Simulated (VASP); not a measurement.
# BN in VASP: notebook

Runs on BN. Level: PBE. Tasks: single point.

Program: VASP 6.6.1. These are calculated values, not measurements. Logs are shortened: lines on timing, memory, paths and dates and some standing lists are left out, and cuts for length are marked.

**1. The cell of the first run**

The cell holds a slab with vacuum, 32 atoms: a = 10.040 Å, b = 10.040 Å, c = 11.000 Å, α = 90.00°, β = 90.00°, γ = 120.00°.

**2. Single point, PBE**

INCAR

```
PREC = Accurate
ENCUT = 520
EDIFF = 1E-6
ISMEAR = -1
SIGMA = 0.05
LREAL = Auto
LASPH = True
NELM = 120
ALGO = Normal
ISIF = 2
LWAVE = False
LCHARG = False
GGA = PE
NBANDS = 86
GGA_COMPAT = False
NELMDL = -8
```

KPOINTS

```
regular mesh
0
Gamma
  1 1 1
```

POSCAR

```
BN
1.0
   10.0400000000      0.0000000000      0.0000000000
   -5.0200000000      8.6948950000      0.0000000000
    0.0000000000      0.0000000000     11.0000000000
B N
16 16
Direct
   -0.0060446078     -0.0008740761      0.0953545455
    0.0029054599      0.2499742665      0.0876545455
   -0.0007893628      0.5005925891      0.0935454545
   -0.0031430586      0.7510844007      0.1034636364
    0.2457838953     -0.0069581059      0.1132727273
    0.2542962850      0.2537120920      0.1047181818
    0.2567327325      0.5012941502      0.0708272727
    0.2402314361      0.7415385695      0.0909000000
    0.5014365485      0.0010005871      0.0997727273
    0.5000828867      0.2519984428      0.1044090909
    0.4947363507      0.4998910280      0.0943545455
    0.4977577273      0.7494397575      0.0752909091
    0.7488780182     -0.0029212544      0.0773727273
    0.7359218691      0.2469034991      0.0808636364
    0.7495137622      0.5008801141      0.0737272727
    0.7540391526      0.7515444407      0.0750454545
    0.1699127302      0.0892477712      0.0964636364
    0.1723405075      0.3351391822      0.0844000000
    0.1642704466      0.5835608136      0.0805000000
    0.1740428143      0.8391015648      0.0946454545
    0.4160162277      0.0805185111      0.1082909091
    0.4205458436      0.3394980618      0.1305272727
    0.4169826620      0.5824912204      0.0852909091
    0.4163989845      0.8324194829      0.0917909091
    0.6694649497      0.0821171504      0.0798909091
    0.6641240318      0.3327699759      0.0780181818
    0.6673907263      0.5827097395      0.0759090909
    0.6665300804      0.8274625513      0.0772545455
    0.9174591905      0.0833247555      0.0920454545
    0.9207917067      0.3372208635      0.0886181818
    0.9188171014      0.5872756370      0.0967272727
    0.9129415330      0.8268990022      0.1049363636
```

Potentials or basis: VASP PAW PBE potentials, release 64 (B, N).

The run is started by

```sh
$ cat potpaw_PBE.64/B/POTCAR potpaw_PBE.64/N/POTCAR > POTCAR
$ mpirun -np 1 vasp_gam > vasp.out
```

OUTCAR:

```text
PREC = Accurate
   ENCUT = 520
   EDIFF = 1E-6
   ISMEAR = -1
   LREAL = Auto
   LASPH = True
   NELM = 120
   ISIF = 2
   GGA = PE
   NELMDL = -8

 ion  position               nearest neighbor table
   1  0.994  0.999  0.095-  29 1.40  32 1.50  17 1.53
   2  0.003  0.250  0.088-  29 1.45  30 1.47  18 1.47
   3  0.999  0.501  0.094-  30 1.42  19 1.44  31 1.45
   4  0.997  0.751  0.103-  32 1.39  31 1.43  20 1.54
   5  0.246  0.993  0.113-  20 1.36  21 1.48  17 1.51
   6  0.254  0.254  0.105-  17 1.43  18 1.44  22 1.47
[... 24 lines left out ...]
  31  0.919  0.587  0.097-   4 1.43   3 1.45  15 1.49
  32  0.913  0.827  0.105-   4 1.39  16 1.42   1 1.50

  LATTYP: Found a hexagonal cell.
 ALAT       =    10.0400000000
 C/A-ratio  =     1.0956175299

  Lattice vectors:

 A1 = (  10.0400000000,   0.0000000000,   0.0000000000)
 A2 = (  -5.0200000000,   8.6948950000,   0.0000000000)
 A3 = (   0.0000000000,   0.0000000000,  11.0000000000)

Analysis of symmetry for initial positions (statically):
=====================================================================
 Subroutine PRICEL returns:
 Original cell was already a primitive cell.

 Routine SETGRP: Setting up the symmetry group for a
 hexagonal supercell.

 Subroutine GETGRP returns: Found  1 space group operations
 (whereof  1 operations were pure point group operations)
 out of a pool of 24 trial point group operations.

The static configuration has the point symmetry C_1 .

Analysis of symmetry for dynamics (positions and initial velocities):
=====================================================================
 Subroutine PRICEL returns:
 Original cell was already a primitive cell.

 Routine SETGRP: Setting up the symmetry group for a
 hexagonal supercell.

 Subroutine GETGRP returns: Found  1 space group operations
 (whereof  1 operations were pure point group operations)
 out of a pool of 24 trial point group operations.

The dynamic configuration has the point symmetry C_1 .

 Subroutine INISYM returns: Found  1 space group operations
 (whereof  1 operations are pure point group operations),
 and found     1 'primitive' translations

----------------------------------------------------------------------------------------

                                     Primitive cell

  volume of cell :     960.2642

  direct lattice vectors                    reciprocal lattice vectors
    10.040000000  0.000000000  0.000000000     0.099601594  0.057505007  0.000000000
    -5.020000000  8.694895000  0.000000000     0.000000000  0.115010014  0.000000000
     0.000000000  0.000000000 11.000000000     0.000000000  0.000000000  0.090909091

  length of vectors
    10.040000000 10.039999953 11.000000000     0.115010014  0.115010014  0.090909091

  position of ions in fractional coordinates (direct lattice)
     0.993955392  0.999125924  0.095354546
     0.002905460  0.249974266  0.087654546
     0.999210637  0.500592589  0.093545455
     0.996856941  0.751084401  0.103463636
     0.245783895  0.993041894  0.113272727
     0.254296285  0.253712092  0.104718182
[... 24 lines left out ...]
     0.918817101  0.587275637  0.096727273
     0.912941533  0.826899002  0.104936364

  ion indices of the primitive-cell ions
   primitive index   ion index
                 1           1
                 2           2
                 3           3
                 4           4
                 5           5
                 6           6
[... 24 lines left out ...]
                31          31
                32          32

----------------------------------------------------------------------------------------

 KPOINTS: regular mesh

Automatic generation of k-mesh.
 Grid dimensions read from file:
 generate k-points for:    1    1    1

 Generating k-lattice:

  Cartesian coordinates                     Fractional coordinates (reciprocal lattice)
     0.099601594  0.057505007  0.000000000     1.000000000  0.000000000  0.000000000
     0.000000000  0.115010014  0.000000000     0.000000000  1.000000000  0.000000000
     0.000000000  0.000000000  0.090909091     0.000000000  0.000000000  1.000000000

  Length of vectors
     0.115010014  0.115010014  0.090909091

  Shift w.r.t. Gamma in fractional coordinates (k-lattice)
     0.000000000  0.000000000  0.000000000

 Subroutine IBZKPT returns following result:
 ===========================================

 Found      1 irreducible k-points:

 Following reciprocal coordinates:
            Coordinates               Weight
  0.000000  0.000000  0.000000      1.000000
   k-points           NKPTS =      1   k-points in BZ     NKDIM =      1   number of bands    NBANDS=     86
   number of dos      NEDOS =    301   number of ions     NIONS =     32
   total plane-waves  NPLWV = 537600
   dimension x,y,z NGX =    80 NGY =   80 NGZ =   84
   dimension x,y,z NGXF=   160 NGYF=  160 NGZF=  168
   ions per type =              16  16
   NGX,Y,Z   is equivalent  to a cutoff of  13.25, 13.25, 12.70 a.u.
   NGXF,Y,Z  is equivalent  to a cutoff of  26.49, 26.49, 25.39 a.u.
 SYSTEM =  unknown system
   PREC   = accura    normal or accurate (medium, high low for compatibility)
   ISTART =      0    job   : 0-new  1-cont  2-samecut
   ICHARG =      2    charge: 1-file 2-atom 10-const
   ISPIN  =      1    spin polarized calculation?
   LNONCOLLINEAR =      F non collinear calculations
   LSORBIT =      F    spin-orbit coupling
   LASPH  =      T    aspherical Exc in radial PAW
   ENCUT  =  520.0 eV  38.22 Ry    6.18 a.u.  18.67 18.67 20.45*2*pi/ulx,y,z
   NELM   =    120;   NELMIN=  2; NELMDL= -8     # of ELM steps
   EDIFF  = 0.1E-05   stopping-criterion for ELM
   LREAL  =      T    real-space projection
   EDIFFG = 0.1E-04   stopping-criterion for IOM
   NSW    =      0    number of steps for IOM
   IBRION =     -1    ionic relax: 0-MD 1-quasi-New 2-CG
   NFREE  =      0    steps in history (QN), initial steepest desc. (CG)
   ISIF   =      2    stress and relaxation
   ISYM   =      2    0-nonsym 1-usesym 2-fastsym
   POTIM  = 0.5000    time-step for ionic-motion
   TEBEG  =    0.0;   TEEND  =   0.0 temperature during run
   PSTRESS=    0.0 pullay stress
   NELECT =     128.0000    total number of electrons
   NUPDOWN=      -1.0000    fix difference up-down
   EMIN   =  10.00;   EMAX   =-10.00  energy-range for DOS
   EFERMI =   0.00;   METHOD = LEGACY
   ISMEAR =    -1;   SIGMA  =   0.05  broadening in eV -4-tet -1-fermi 0-gaus
   EFERMI_NEDOS =   21; number of points for ismear=-14 and -15
   IALGO  =     38    algorithm
   IMIX   =      4    mixing-type and parameters
     AMIX     =   0.40;   BMIX     =  1.00
     AMIX_MAG =   1.60;   BMIX_MAG =  1.00
  volume/ion in A,a.u.               =      30.01       202.51
  Fermi-wavevector in a.u.,A,eV,Ry     =   0.836273  1.580326  9.515261  0.699352
  Thomas-Fermi vector in A             =   1.949970
   LORBIT       =      0    0 simple, 1 ext, 2 COOP (PROOUT), +10 PAW based schemes
   GGA     = PE    functional components
   LHFCALC =     F    Hartree Fock is set to
   AEXX    =    0.0000 exact exchange contribution
   IVDW    =     0    specifies the selected vdW correction
   LEPSILON=     F    determine dielectric tensor
   LRPA    =     F    only Hartree local field effects (RPA)
 non-spin polarized calculation
  energy-cutoff  :      520.00
  volume of cell :      960.26
 maximum number of plane-waves:     12900
 NGX is ok and might be reduce to    80
   NGX = 37   NGY = 37   NGZ = 41

 number of electron     127.9999999 magnetization

 Free energy of the ion-electron system (eV)
  ---------------------------------------------------
  ext. energy  EPLUGINS =         0.00000000
  ---------------------------------------------------
  free energy    TOTEN  =      -278.45843643 eV

  energy without entropy =     -278.45843643  energy(sigma->0) =     -278.45843643

 E-fermi :  -2.6941     XC(G=0):  -3.8099

 val. band max:       -3.9272331397   @ k =   0.0000   0.0000   0.0000
 cond. band min:       1.0424901208   @ k =   0.0000   0.0000   0.0000
 fundamental gap:      4.9697232604
 Fermi energy:        -2.6941269634

 k-point     1 :       0.0000    0.0000    0.0000
  band No.  band energies     occupation
      1     -21.0009      2.00000
      2     -20.0923      2.00000
      3     -20.0160      2.00000
      4     -19.9115      2.00000
      5     -19.8246      2.00000
      6     -19.6969      2.00000
[... 68 lines left out ...]
     75       2.6103      0.00000
     76       3.0379      0.00000
 [bands above 76 left out]

------------------------ aborting loop because EDIFF is reached ----------------------------------------

  FORCE on cell =-STRESS in cart. coord.  units (eV):
  Direction    XX          YY          ZZ          XY          YZ          ZX
  --------------------------------------------------------------------------------------
  -------------------------------------------------------------------------------------
  Total       -3.0400975      2.1208668     -2.5675519     -6.1166890      0.9603941      0.9713765
  in kB       -5.0723282      3.5386143     -4.2838975    -10.2055459      1.6023941      1.6207179
  external PRESSURE =      -1.9392038 kB  Pullay stress =       0.0000000 kB

 VOLUME and BASIS-vectors are now :
 -----------------------------------------------------------------------------
  energy-cutoff  :      520.00
  volume of cell :      960.26
      direct lattice vectors                 reciprocal lattice vectors
    10.040000000  0.000000000  0.000000000     0.099601594  0.057505007  0.000000000
    -5.020000000  8.694895000  0.000000000     0.000000000  0.115010014  0.000000000
     0.000000000  0.000000000 11.000000000     0.000000000  0.000000000  0.090909091

 POSITION                                       TOTAL-FORCE (eV/Angst)
 -----------------------------------------------------------------------------------
      4.96370      8.68730      1.04890         3.184451      0.044868      0.446938
     -1.22570      2.17350      0.96420        -0.584499      1.153293     -0.106453
      7.51910      4.35260      1.02900         0.213289     -0.012089     -0.807266
      6.23800      6.53060      1.13810         2.766059     -0.012929     -0.738897
     -2.51740      8.63439      1.24600         0.228909      4.556275     -1.430651
      1.27950      2.20600      1.15190         0.209310     -0.267566      0.278790
[... 24 lines left out ...]
      6.27680      5.10630      1.06400        -0.837847     -1.446247     -0.585463
      5.01490      7.18980      1.15430        -0.912054      3.304547     -0.948239
 -----------------------------------------------------------------------------------
    total drift:                                0.000502     -0.000825      0.000456

  FREE ENERGIE OF THE ION-ELECTRON SYSTEM (eV)
  ---------------------------------------------------
  free  energy   TOTEN  =      -278.4584364313 eV

  energy  without entropy=     -278.4584364312  energy(sigma->0) =     -278.45843643
```

Wall time 2.5 min (1 thread of Intel Xeon 6975P-C (Granite Rapids), shared host); peak memory 0.93 GiB.

What came out:

```
Free energy            : -278.4584 eV
Largest force          : 5.757 eV/Å
Band gap on the k mesh : 4.97 eV
```

Forces in eV/Å, atoms in the order of the input:
```
B    3.184  0.045  0.447
B   -0.584  1.153 -0.106
B    0.213 -0.012 -0.807
B    2.766 -0.013 -0.739
B    0.229  4.556 -1.431
B    0.209 -0.268  0.279
B   -2.896 -0.597  1.968
B    2.438  3.527 -0.092
B    0.230 -1.163 -1.207
B   -0.601 -0.676  0.464
B    3.278  0.116  0.285
B    0.749  0.287  1.113
B    0.686  0.011  0.957
B    5.742  0.369  0.199
B    0.756  0.423  1.731
B   -0.700 -2.076  1.432
N   -0.397 -2.783  1.061
N   -0.904  0.064 -0.347
N    1.471 -1.794 -0.278
N   -3.074 -4.407  0.977
N   -0.244  1.565  0.671
N    0.082 -0.855 -1.787
N   -0.611  1.198 -1.149
N   -0.585 -0.568 -0.211
N   -2.151 -0.117  0.391
N   -1.853  0.694 -0.018
N   -1.228 -0.171 -0.472
N   -1.207  2.008 -0.896
N   -1.424 -0.241 -0.706
N   -1.822 -2.135 -0.193
N   -0.838 -1.446 -0.585
N   -0.912  3.305 -0.948
```

Caveat: the k points lie up to 0.72 Å⁻¹ apart.

**3. Single point, PBE**

INCAR

```
SYSTEM = BN
PREC = Accurate ; ENCUT = 520
EDIFF = 1E-6 ; ISMEAR = -1
SIGMA = 0.05 ; LREAL = Auto
LASPH = .True. ; NELM = 120
ALGO = Normal ; ISIF = 2
LWAVE = .False. ; LCHARG = .False.
GGA = PE ; NBANDS = 86
GGA_COMPAT = .False. ; NELMDL = -8
```

KPOINTS

```
regular mesh
0
Gamma
  1 1 1
  0 0 0
```

POSCAR

```
BN
1.0
   10.0400000000      0.0000000000      0.0000000000
   -5.0200000000      8.6948950000      0.0000000000
    0.0000000000      0.0000000000     11.0000000000
B N
16 16
Direct
    0.0039505781     -0.0004255371      0.1045090909
    0.0017064737      0.2511818717      0.0779090909
    0.0036427678      0.4991779659      0.0689363636
   -0.0008876989      0.7452763949      0.0948000000
    0.2526797254      0.0011961042      0.1199363636
    0.2495219255      0.2516534127      0.1114727273
    0.2499488979      0.4997185130      0.0922636364
    0.2515096337      0.7535571160      0.0932181818
    0.5053866111      0.0043588795      0.0880454545
    0.5000506614      0.2487666614      0.1119181818
    0.4981373499      0.4946810744      0.0776454545
    0.4995794784      0.7520274828      0.0715454545
    0.7514578181      0.0015411342      0.0762909091
    0.7542687632      0.2497327455      0.0806272727
    0.7520390498      0.5019267053      0.0931363636
    0.7519247681      0.7532120859      0.0802909091
    0.1637756640      0.0828302124      0.1329636364
    0.1667517004      0.3340810901      0.0985636364
    0.1672663093      0.5839748496      0.0812454545
    0.1651941588      0.8302687957      0.1157545455
    0.4184732837      0.0835202725      0.1195636364
    0.4152111194      0.3324939519      0.0989545455
    0.4118317405      0.5794204530      0.0788363636
    0.4157603846      0.8355247533      0.0794545455
    0.6682727689      0.0882586851      0.0823090909
    0.6645427121      0.3306192887      0.0972090909
    0.6659057638      0.5875286591      0.0883727273
    0.6686117776      0.8399526389      0.0696181818
    0.9114956566      0.0768956957      0.0811000000
    0.9153367454      0.3303547656      0.0706090909
    0.9128368908      0.5792594390      0.0825636364
    0.9161289322      0.8324769879      0.0866818182
```

Potentials or basis: VASP PAW PBE potentials, release 64 (B, N).

The run is started by

```sh
$ cat potpaw_PBE.64/B/POTCAR potpaw_PBE.64/N/POTCAR > POTCAR
$ mpirun -np 1 vasp_gam > vasp.out
```

Wall time 2.6 min (1 thread of Intel Xeon 6975P-C (Granite Rapids), shared host); peak memory 0.93 GiB.

Results (log left out):

| Property | Result |
| --- | --- |
| Free energy | -279.7585 eV |
| Largest force | 4.197 eV/Å |
| Band gap on the k mesh | 5.04 eV |

Forces on the atoms (eV/Å):
```
B   -2.186 -0.638 -0.820
B   -0.073 -1.844  0.957
B   -1.600 -0.182  1.541
B   -0.781  0.758  0.212
B   -0.953 -0.765  0.842
B    0.060 -0.742  0.123
B   -0.566  0.149 -1.120
B   -0.107 -1.054 -0.173
B   -1.552 -0.675  1.113
B   -0.128  0.494 -0.756
B   -0.707  1.825  1.530
B    0.223 -0.719  0.365
B   -1.349  0.274 -0.224
B   -2.586  0.838  0.630
B   -1.922 -1.352 -0.574
B   -1.123  0.053 -0.219
N    1.408  0.695 -1.046
N   -0.461 -0.548 -0.238
N    0.106  0.338  0.113
N   -0.144  0.851 -0.846
N    0.302 -0.477 -0.793
N    0.505 -0.787  0.216
N    1.680  1.538 -0.290
N    0.750  0.573  0.002
N    1.217 -1.534 -0.479
N    1.004  1.263 -0.065
N    0.851 -1.366 -0.453
N   -0.114 -2.605  0.165
N    2.887  3.006  0.497
N    1.497  1.573 -0.639
N    2.237  0.823 -0.306
N    1.626  0.238  0.737
```

Levels at points of the mesh, in eV from the valence-band top:
```tsv
k point	band 60	band 61	band 62	band 63	band 64	band 65	band 66	band 67	band 68	band 69
(0.00, 0.00, 0.00)	-0.38	-0.27	-0.21	-0.07	0.00	5.04	5.29	5.42	5.53	6.01
```

Caveat: the k points lie up to 0.72 Å⁻¹ apart.
